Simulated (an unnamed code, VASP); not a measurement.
# Two plane-wave programs on Y

```
Y
1.0
     3.64740    0.00000    0.00000
    -1.82370    3.15874    0.00000
     0.00000    0.00000    5.73060
Y
2
Direct
  0.66667 0.33333 0.75000
  0.33333 0.66667 0.25000
```

Alike in both runs: task relaxation of cell and atoms; functional LDA; k mesh 8 × 8 × 5; occupations fermi-dirac, width 0.05 eV; no spin polarisation.

|  | VASP | unnamed code |
| --- | --- | --- |
| version | VASP 6.6.1 | unnamed code |
| potentials or method | VASP PAW LDA potentials, release 64 (Y_sv) | unnamed-code PAW |
| plane-wave cutoff (eV) | 600 | 420 |
| valence electrons in the cell | 22 | 22 |

```csv
,VASP,unnamed code,unnamed code less VASP
"gap on the k mesh at the Fermi level, each at its own relaxed structure (eV)",none,none,-
relaxed volume (Å³/atom),29.77,29.89,+0.122
relaxed length of the cell vector where the two differ most in proportion (Å),3.524,3.530,+0.0059
```

LDA's correlation is that of Perdew and Zunger in VASP and of Perdew and Wang (1992) in the unnamed code. A gap of «none» marks a metal or a gap that the smearing closes.

Noted on the unnamed code's run: the plane-wave basis is chosen anew once the cell has moved, so the energies of steps on either side of that aren't comparable.

Cost of the runs:

- unnamed code: 4.7 s of wall time on 2 threads of an Arm Neoverse V1, started by `dft run input.yaml --threads 2 --pin off --max-ram 5632MiB --backend cpu --events-out ev --progress --plain --runs-dir out`.

Each run was timed once on a shared host, so it is rough. The unnamed code's time covers its whole relaxation, of 5 steps. The unnamed code was a development build.
